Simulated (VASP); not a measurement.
# MgZn2TeS2 (P-4m2) in VASP: further runs, part 2 of 2

VASP 6.6.1. Earlier steps stand in the parts before.

## (4) Relaxation of cell and atoms, PBE

INCAR reads:

```
SYSTEM = MgZn2TeS2
PREC = Accurate ; ENCUT = 600
EDIFF = 1E-6 ; ISMEAR = 0
SIGMA = 0.1 ; LREAL = .False.
LASPH = .True. ; NELM = 60
ALGO = Normal ; ISIF = 3
LWAVE = .False. ; LCHARG = .False.
GGA = PE ; IBRION = 2
NSW = 90 ; EDIFFG = -0.04
```

KPOINTS reads:

```
regular mesh
0
Gamma
  4 4 4
  0 0 0
```

POSCAR reads:

```
MgZn2TeS2
1.0
    4.3567087900      0.0000000000      0.0000000000
    0.0000000000      4.3567087900      0.0000000000
    0.0000000000      0.0000000000      7.2712560600
Mg Zn Te S
1 2 1 2
Direct
    0.0000000000      0.0000000000      0.0000000000
    0.5000000000      0.0000000000      0.8291289800
    0.0000000000      0.5000000000      0.1708710200
    0.5000000000      0.5000000000      0.0000000000
    0.5000000000      0.0000000000      0.3182089900
    0.0000000000      0.5000000000      0.6817910100
```

Command:

```
$ cat potpaw_PBE.64/Mg/POTCAR potpaw_PBE.64/Zn/POTCAR potpaw_PBE.64/Te/POTCAR potpaw_PBE.64/S/POTCAR > POTCAR
$ mpirun -np 1 vasp_std > vasp.out
```

Wall time 24 min (1 thread of Intel Xeon 6975P-C (Granite Rapids), shared host); peak memory 0.35 GiB.

Results (log left out):

| Quantity | Value |
| --- | --- |
| Free energy | -17.0052 eV |
| Relaxed volume | 25.31 Å³/atom |
| Relaxed cell | a = 3.787 Å, b = 3.787 Å, c = 10.590 Å, α = 90.00°, β = 90.00°, γ = 90.00° |
| Space group after relaxing (to 0.1 Å) | P-4m2 (No. 115) |
| Energy gained by relaxing | 950.2 meV/atom |
| Ionic steps | 62 |
| Pressure after relaxing | 0.0 GPa |
| Largest force after relaxing | 0.018 eV/Å |
| Band gap on the k mesh | 0.14 eV (least direct gap 0.42 eV) |

Forces in eV/Å, atoms in the order of the input:
```
Mg   0.000  0.000  0.000
Zn   0.000  0.000 -0.018
Zn   0.000  0.000  0.018
Te   0.000  0.000  0.000
S    0.000  0.000  0.016
S    0.000  0.000 -0.016
```

Stress tensor (GPa, compression positive):
```
 0.08  0.00  0.00
 0.00  0.08  0.00
 0.00  0.00 -0.04
```

Step by step:
```
step  energy change (eV)  largest force (eV/Å)  pressure (GPa)  volume (Å³)
   1              0.0000                3.2569            5.79       138.02
   3             -1.1482                1.1252           -4.18       163.01
   5             -2.9747                1.5692            3.81       124.44
   7             -3.4529                0.5599            5.54       122.40
   9             -3.5105                1.0190            4.46       122.88
  11             -3.7205                0.7366           -1.35       136.00
  13             -3.7711                0.5607           -0.81       134.56
  15             -3.8391                0.5409           -0.12       133.08
  17             -3.9672                1.0152            1.07       127.67
  19             -4.0575                0.4769           -0.42       127.37
  21             -4.0705                0.3784           -0.47       126.94
  23             -4.1292                0.3723            0.52       123.46
  25             -4.1906                0.1531           -0.50       125.65
  27             -4.2412                0.1715           -1.57       128.63
  29             -4.3914                0.2651           -1.07       126.84
  31             -4.8070                0.8679            8.59       115.73
  33             -4.8832                0.7621            6.59       117.48
  35             -4.9080                0.7306            7.09       117.59
  37             -4.9278                0.6985            6.99       118.00
  39             -5.0795                0.7707            4.76       121.58
  41             -5.2578                1.3559           -1.62       136.50
  43             -5.3037                1.2199           -0.67       134.00
  45             -5.5475                0.5833           -0.30       137.98
  47             -5.6280                0.4365            0.54       141.65
  49             -5.6899                0.1831           -0.28       147.60
  51             -5.6935                0.0917            0.14       146.76
  53             -5.6956                0.0556            0.16       147.55
  55             -5.6958                0.1192           -0.02       149.62
  57             -5.6982                0.0478           -0.10       149.80
  59             -5.6998                0.0629           -0.23       151.23
  61             -5.7011                0.0464           -0.05       151.94
  62             -5.7014                0.0180            0.04       151.87
```

Final structure:
```cif
data_structure
_symmetry_space_group_name_H-M 'P 1'
_symmetry_Int_Tables_number 1
_cell_length_a 3.7868
_cell_length_b 3.7868
_cell_length_c 10.5903
_cell_angle_alpha 90.000
_cell_angle_beta 90.000
_cell_angle_gamma 90.000
_cell_volume 151.87
loop_
_atom_site_label
_atom_site_type_symbol
_atom_site_fract_x
_atom_site_fract_y
_atom_site_fract_z
_atom_site_occupancy
Mg1 Mg 0.00000 0.00000 0.00000 1
Zn1 Zn 0.50000 0.00000 0.59317 1
Zn2 Zn 0.00000 0.50000 0.40683 1
Te1 Te 0.50000 0.50000 0.00000 1
S1 S 0.50000 0.00000 0.37177 1
S2 S 0.00000 0.50000 0.62823 1
```

Levels at points of the mesh, in eV from the valence-band top:
| k point | band 19 | band 20 | band 21 | band 22 | band 23 | band 24 | band 25 | band 26 |
| --- | --- | --- | --- | --- | --- | --- | --- | --- |
| (0.00, 0.00, 0.00) | -1.32 | -1.32 | -0.75 | -0.75 | 0.14 | 0.67 | 2.71 | 4.04 |
| (0.50, 0.00, 0.00) | -1.24 | -0.94 | -0.92 | 0.00 | 2.06 | 3.43 | 3.67 | 4.35 |
| (0.50, 0.50, 0.00) | -3.18 | -2.97 | -2.95 | -0.24 | 0.21 | 0.21 | 0.29 | 4.59 |
| (0.00, 0.00, 0.50) | -1.33 | -1.33 | -0.74 | -0.74 | 0.54 | 0.64 | 2.46 | 4.00 |
| (0.50, 0.00, 0.50) | -0.95 | -0.94 | -0.92 | 0.00 | 2.44 | 3.28 | 3.32 | 4.43 |
| (0.50, 0.50, 0.50) | -3.15 | -2.97 | -2.93 | -0.28 | 0.14 | 0.14 | 0.31 | 4.18 |

Caveat: semilocal functionals underestimate gaps, and a narrow one can read as zero; a cell axis changed by over 15 % at a fixed basis, so the end point is rough; spin-orbit coupling is left out, which moves the levels of the heavy elements. A k mesh can miss the band edges.

## (5) Single point, PBE

This run uses another cell than the first one, of 26.15 Å³/atom.

INCAR reads:

```
PREC     = Accurate       # precision mode
ENCUT    = 520            # plane-wave cutoff, eV
EDIFF    = 1E-6           # SCF threshold, eV
ISMEAR   = 0              # smearing method
SIGMA    = 0.01           # smearing width, eV
LREAL    = F              # projectors in reciprocal space
LASPH    = T              # aspherical terms in the spheres
NELM     = 60             # most SCF steps
ALGO     = Normal         # electronic algorithm
ISIF     = 2              # what is computed and relaxed
LWAVE    = F              # write WAVECAR
LCHARG   = F              # write CHGCAR
GGA      = PE             # functional
NBANDS   = 31             # bands
```

KPOINTS reads:

```
regular mesh
0
Gamma
  10 10 4
```

POSCAR reads:

```
MgZn2TeS2
1.0
    3.7790118304      0.0000000000      0.0000000000
    0.0000000000      3.7790118304      0.0000000000
    0.0000000000      0.0000000000     10.9870078821
Mg Zn Te S
1 2 1 2
Direct
    0.0000000000      0.0000000000      0.0000000000
    0.5000000000      0.0000000000      0.5899334507
    0.0000000000      0.5000000000      0.4100665493
    0.5000000000      0.5000000000      0.0000000000
    0.5000000000      0.0000000000      0.3765616926
    0.0000000000      0.5000000000      0.6234383074
```

Command:

```
$ cat potpaw_PBE.64/Mg/POTCAR potpaw_PBE.64/Zn/POTCAR potpaw_PBE.64/Te/POTCAR potpaw_PBE.64/S/POTCAR > POTCAR
$ mpirun -np 1 vasp_std > vasp.out
```

Wall time 3 min (1 thread of Intel Xeon 6975P-C (Granite Rapids), shared host); peak memory 0.45 GiB.

Results (log left out):

```yaml
Free_energy: -17.1730 eV
Pressure: 0.0 GPa
Largest_force: 0.025 eV/Å
Band_gap_on_the_k_mesh: 0.01 eV (least direct gap 0.32 eV)
```

Forces in eV/Å, atoms in the order of the input:
```
Mg   0.000  0.000  0.000
Zn   0.000  0.000  0.002
Zn   0.000  0.000 -0.002
Te   0.000  0.000  0.000
S    0.000  0.000 -0.025
S    0.000  0.000  0.025
```

Levels at points of the mesh, in eV from the valence-band top:
```
           k point  band 20  band 21  band 22  band 23  band 24  band 25
(0.00, 0.00, 0.00)    -1.50    -0.75    -0.75     0.02     0.52     2.66
(0.50, 0.00, 0.00)    -1.12    -1.10     0.00     2.05     3.25     3.47
(0.50, 0.50, 0.00)    -3.16    -3.14    -0.29     0.05     0.05     0.31
(0.00, 0.00, 0.50)    -1.51    -0.75    -0.75     0.32     0.49     2.41
(0.50, 0.00, 0.50)    -1.12    -1.10     0.00     2.36     3.13     3.17
(0.50, 0.50, 0.50)    -3.16    -3.13    -0.31     0.01     0.01     0.33
```

Caveat: the smearing spreads over this small gap; semilocal functionals underestimate gaps, and a narrow one can read as zero; spin-orbit coupling is left out, which moves the levels of the heavy elements. A k mesh can miss the band edges.

## (6) The runs side by side

```csv
task,cell,k mesh,cutoff (eV),smearing,gap on the mesh (eV),pressure (GPa),largest force (eV/Å)
single point,"a = 4.357, b = 4.357, c = 7.271 Å, 6 atoms, atomic positions A",4 × 4 × 4,520,gaussian 0.1 eV,none,5.8,3.26
single point,"a = 3.789, b = 3.789, c = 10.471 Å, 6 atoms, atomic positions B",4 × 4 × 4,520,gaussian 0.1 eV,0.13,0.2,0.04
relaxation of cell and atoms,"relaxed from a = 4.357, b = 4.357, c = 7.271 Å, 6 atoms, atomic positions A",4 × 4 × 4,600,gaussian 0.1 eV,0.14,0.0,0.02
single point,"a = 3.779, b = 3.779, c = 10.987 Å, 6 atoms, atomic positions C",10 × 10 × 4,520,gaussian 0.01 eV,0.01,0.0,0.03
```

Alike in all rows: level PBE; potentials or basis VASP PAW PBE potentials, release 64 (Mg, Zn, Te, S); no spin polarisation.

Caveats: some runs use coarse meshes; semilocal functionals underestimate gaps, and a narrow one can read as zero; spin-orbit coupling is left out, which moves the levels of the heavy elements; forces of over 1 eV/Å act on the atoms, so gaps and moduli don't describe the material at rest (at least some runs); a cell axis changed by over 15 % at a fixed basis, so the end point is rough (at least some runs); the smearing spreads over this small gap (at least some runs).

Total energies depend on the potentials used, so only differences within one code and one set of settings carry meaning.
